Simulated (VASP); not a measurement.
Set up this calculation in VASP 6.6.1, as the native input.

```yaml
Task: single point
Functional: LDA
Potentials_or_basis: VASP PAW LDA potentials, release 64 (Ti_sv, C)
Cutoff: 600 eV
k_mesh: 16 × 16 × 16
Occupations: gaussian, width 0.1 eV
Spin: no spin polarisation
Dipole_correction: no
Further_INCAR_settings: ALGO = Normal; EDIFF = 1e-06; NBANDS = 15
```

The structure of TiC lies in POSCAR:

```
TiC
1.0
    0.0000000000      2.1303901174      2.1303901174
    2.1303901174      0.0000000000      2.1303901174
    2.1303901174      2.1303901174      0.0000000000
Ti C
1 1
Direct
    0.0000000000      0.0000000000      0.0000000000
    0.5000000000      0.5000000000      0.5000000000
```

These files were run (other wordings do the same):

INCAR

```
SYSTEM = TiC
ALGO = Normal
EDIFF = 1E-6
ENCUT = 600
GGA = CA
GGA_COMPAT = .FALSE.
ISIF = 2
ISMEAR = 0
LASPH = .TRUE.
LCHARG = .FALSE.
LREAL = .FALSE.
LWAVE = .FALSE.
NBANDS = 15
NELM = 120
PREC = Accurate
SIGMA = 0.1
```

KPOINTS

```
k-points
0
G
  16 16 16
  0 0 0
```

Potentials or basis: VASP PAW LDA potentials, release 64 (Ti_sv, C).

Run with:

```bash
$ cat potpaw_LDA.64/Ti_sv/POTCAR potpaw_LDA.64/C/POTCAR > POTCAR
$ mpirun -np 1 vasp_std > vasp.out
```

It gave:

```json
{
 "Pressure": "0.6 GPa",
 "Band gap on the k mesh": "zero (bands 8 and 9 overlap by 1.07 eV)"
}
```

Wall time 24 s on 1 thread of Intel Xeon 8481C, on a shared host, peak memory 0.17 GiB.
